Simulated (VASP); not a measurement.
# GaSiGeP in VASP: notebook, part 2 of 2

VASP 6.6.1. Earlier steps stand in the parts before.

### Step 3. Single point, PBE+D3(BJ)

INCAR reads:

```
SYSTEM = GaSiGeP
PREC = Accurate
ENCUT = 410
EDIFF = 1E-6
ISMEAR = 0
SIGMA = 0.1
LREAL = .False.
LASPH = .True.
NELM = 120
ALGO = Normal
ISIF = 2
LWAVE = .False.
LCHARG = .False.
LDIPOL = .True.
IDIPOL = 3
DIPOL = 0.5 0.5 0.376
GGA = PE
IVDW = 12
NBANDS = 26
GGA_COMPAT = .False.
NELMDL = -8
```

KPOINTS reads:

```
Automatic mesh
0
Gamma
  9 9 1
  0 0 0
```

POSCAR reads:

```
GaSiGeP
1.0
    3.9009298307      0.0000000000      0.0000000000
   -1.9504649153      3.3783043318      0.0000000000
    0.0000000000      0.0000000000     18.4848148532
Ga P Si Ge
1 1 1 1
Direct
    0.3333333333      0.6666666667      0.2649096283
    0.6666666667      0.3333333333      0.2434430659
    0.5555555556      0.4444444444      0.5141958374
    0.8888888889      0.1111111111      0.4823854338
```

Potentials or basis: VASP PAW PBE potentials, release 64 (Ga_d, P, Si, Ge_d).

Command:

```sh
$ cat potpaw_PBE.64/Ga_d/POTCAR potpaw_PBE.64/P/POTCAR potpaw_PBE.64/Si/POTCAR potpaw_PBE.64/Ge_d/POTCAR > POTCAR
$ mpirun -np 1 vasp_std > vasp.out
```

OUTCAR:

```text
SYSTEM = GaSiGeP
   PREC = Accurate
   ENCUT = 410
   EDIFF = 1E-6
   ISMEAR = 0
   LREAL = .False.
   LASPH = .True.
   NELM = 120
   ISIF = 2
   GGA = PE
   IVDW = 12
   NELMDL = -8
 IVDW          = 12

 ion  position               nearest neighbor table
   1  0.333  0.667  0.265-   2 2.29   2 2.29   2 2.29
   2  0.667  0.333  0.243-   1 2.29   1 2.29   1 2.29
   3  0.556  0.444  0.514-   4 2.33   4 2.33   4 2.33
   4  0.889  0.111  0.482-   3 2.33   3 2.33   3 2.33

  LATTYP: Found a hexagonal cell.
 ALAT       =     3.9009298307
 C/A-ratio  =     4.7385663561

  Lattice vectors:

 A1 = (   3.9009298307,   0.0000000000,   0.0000000000)
 A2 = (  -1.9504649153,   3.3783043318,   0.0000000000)
 A3 = (   0.0000000000,   0.0000000000,  18.4848148532)

Analysis of symmetry for initial positions (statically):
=====================================================================
 Subroutine PRICEL returns:
 Original cell was already a primitive cell.

 Routine SETGRP: Setting up the symmetry group for a
 hexagonal supercell.

 Subroutine GETGRP returns: Found  2 space group operations
 (whereof  2 operations were pure point group operations)
 out of a pool of 24 trial point group operations.

The static configuration has the point symmetry C_1h.

Analysis of symmetry for dynamics (positions and initial velocities):
=====================================================================
 Subroutine PRICEL returns:
 Original cell was already a primitive cell.

 Routine SETGRP: Setting up the symmetry group for a
 hexagonal supercell.

 Subroutine GETGRP returns: Found  2 space group operations
 (whereof  2 operations were pure point group operations)
 out of a pool of 24 trial point group operations.

The dynamic configuration has the point symmetry C_1h.

 Subroutine INISYM returns: Found  2 space group operations
 (whereof  2 operations are pure point group operations),
 and found     1 'primitive' translations

[... 122 lines left out ...]
   GGA     = PE    functional components
   LHFCALC =     F    Hartree Fock is set to
   AEXX    =    0.0000 exact exchange contribution
   IVDW    =    12    specifies the selected vdW correction
   LEPSILON=     F    determine dielectric tensor
   LRPA    =     F    only Hartree local field effects (RPA)
 non-spin polarized calculation
 Gauss-broadening in eV      SIGMA  =   0.10
  energy-cutoff  :      410.00
  volume of cell :      243.60
 maximum number of plane-waves:      4639
 NGX is ok and might be reduce to    28
   NGX = 13   NGY = 13   NGZ = 61

 dipolmoment           0.000000      0.000000      0.000036 electrons x Angstroem

 number of electron      35.9999998 magnetization

 dipolmoment           0.000000      0.000000     -0.044447 electrons x Angstroem

 Free energy of the ion-electron system (eV)
  ---------------------------------------------------
  ext. energy  EPLUGINS =         0.00000000
  ---------------------------------------------------
  free energy    TOTEN  =       -17.03494138 eV

  energy without entropy =      -17.03280429  energy(sigma->0) =      -17.03387284

 E-fermi :  -1.4602     XC(G=0):  -4.3257

 val. band max:       -1.5117381889   @ k =   0.3333   0.3333   0.0000
 cond. band min:      -1.4087414627   @ k =   0.3333   0.3333   0.0000
 fundamental gap:      0.1029967262
 Fermi energy:        -1.4602398259

 k-point     1 :       0.0000    0.0000    0.0000
  band No.  band energies     occupation
      1     -25.8432      2.00000
      2     -25.8119      2.00000
      3     -25.8113      2.00000
      4     -25.7683      2.00000
      5     -25.7676      2.00000
      6     -16.5388      2.00000
[... 685 lines left out ...]
     25       4.6411      0.00000
     26       5.2993      0.00000

 [... further k-points ...]

------------------------ aborting loop because EDIFF is reached ----------------------------------------

 vacuum level on the upper side and lower side of the slab       (xc-potential included)        -0.309         0.159

 Edisp (eV)   -0.76809

 E8    (eV) :    -0.3378

  FORCE on cell =-STRESS in cart. coord.  units (eV):
  Direction    XX          YY          ZZ          XY          YZ          ZX
  --------------------------------------------------------------------------------------
  -------------------------------------------------------------------------------------
  Total      -0.27763    -0.35830    -0.60148    -0.06986     0.03219    -0.05575
  in kB      -1.82600    -2.35653    -3.95592    -0.45945     0.21171    -0.36669
  external pressure =       -2.71 kB  Pullay stress =        0.00 kB

 VOLUME and BASIS-vectors are now :
 -----------------------------------------------------------------------------
  energy-cutoff  :      410.00
  volume of cell :      243.60
      direct lattice vectors                 reciprocal lattice vectors
     3.900929831  0.000000000  0.000000000     0.256349138  0.148003244  0.000000000
    -1.950464915  3.378304332  0.000000000     0.000000000  0.296006488  0.000000000
     0.000000000  0.000000000 18.484814853     0.000000000  0.000000000  0.054098459

 POSITION                                       TOTAL-FORCE (eV/Angst)
 -----------------------------------------------------------------------------------
     -0.00000      2.25220      4.89681         0.007592     -0.004383      0.072057
      1.95046      1.12610      4.50000         0.001540     -0.000889      0.043297
      1.30031      1.50147      9.50481        -0.031697      0.018300      0.004715
      3.25077      0.37537      8.91681         0.022565     -0.013028     -0.120069
 -----------------------------------------------------------------------------------
    total drift:                               -0.000038      0.000021     -0.000592

  FREE ENERGIE OF THE ION-ELECTRON SYSTEM (eV)
  ---------------------------------------------------
  free  energy   TOTEN  =       -17.8030266708 eV

  energy  without entropy=      -17.8008895868  energy(sigma->0) =      -17.80195813

 vacuum level on the upper side and lower side of the slab         3.115         3.723
```

OSZICAR:

```text
N       E                     dE             d eps       ncg     rms          rms(c)
DAV:   1     0.222743290974E+03    0.22274E+03   -0.15182E+04  1474   0.139E+03
DAV:   2     0.128852511510E+02   -0.20986E+03   -0.20305E+03  1490   0.339E+02
DAV:   3    -0.162422434842E+02   -0.29127E+02   -0.28875E+02  1648   0.121E+02
[... 16 lines left out ...]
DAV:  20    -0.170348466323E+02   -0.55151E-04   -0.19945E-06  1318   0.821E-03    0.223E-03
DAV:  21    -0.170349178799E+02   -0.71248E-04   -0.30028E-06  1122   0.478E-03    0.169E-03
DAV:  22    -0.170349304139E+02   -0.12534E-04   -0.30828E-07  1172   0.232E-03    0.134E-03
DAV:  23    -0.170349409483E+02   -0.10534E-04   -0.70400E-07  1044   0.229E-03    0.520E-04
DAV:  24    -0.170349413786E+02   -0.43027E-06   -0.35101E-08  1214   0.953E-04
   1 F= -.17803027E+02 E0= -.17801958E+02  d E =-.213708E-02
```

stdout:

```text
POSCAR found type information on POSCAR GaP SiGe
 POSCAR found :  4 types and       4 ions
 scaLAPACK will be used
 LDA part: xc-table for (Slater+PW92), standard interpolation
 POSCAR, INCAR and KPOINTS ok, starting setup
 FFT: planning ... GRIDC
 FFT: planning ... GRID_SOFT
 FFT: planning ... GRID
 WAVECAR not read
 entering main loop
```

Wall time 2.4 min (1 thread of AMD EPYC 7R43 (Zen 3), shared host); peak memory 0.36 GiB.

Results:

```yaml
Free_energy: -17.8030 eV
Largest_force: 0.123 eV/Å
Band_gap_on_the_k_mesh: 0.10 eV
Dispersion_energy_per_atom: -0.192 eV
```

Forces in eV/Å, atoms in the order of the input:
```
Ga   0.008 -0.004  0.072
P    0.002 -0.001  0.043
Si  -0.032  0.018  0.005
Ge   0.023 -0.013 -0.120
```

Levels at points of the mesh, in eV from the valence-band top:
| k point | band 16 | band 17 | band 18 | band 19 | band 20 | band 21 |
| --- | --- | --- | --- | --- | --- | --- |
| (0.00, 0.00, 0.00) | -0.95 | -0.73 | -0.72 | 1.14 | 1.46 | 2.48 |

Caveat: semilocal functionals underestimate gaps, and a narrow one can read as zero.
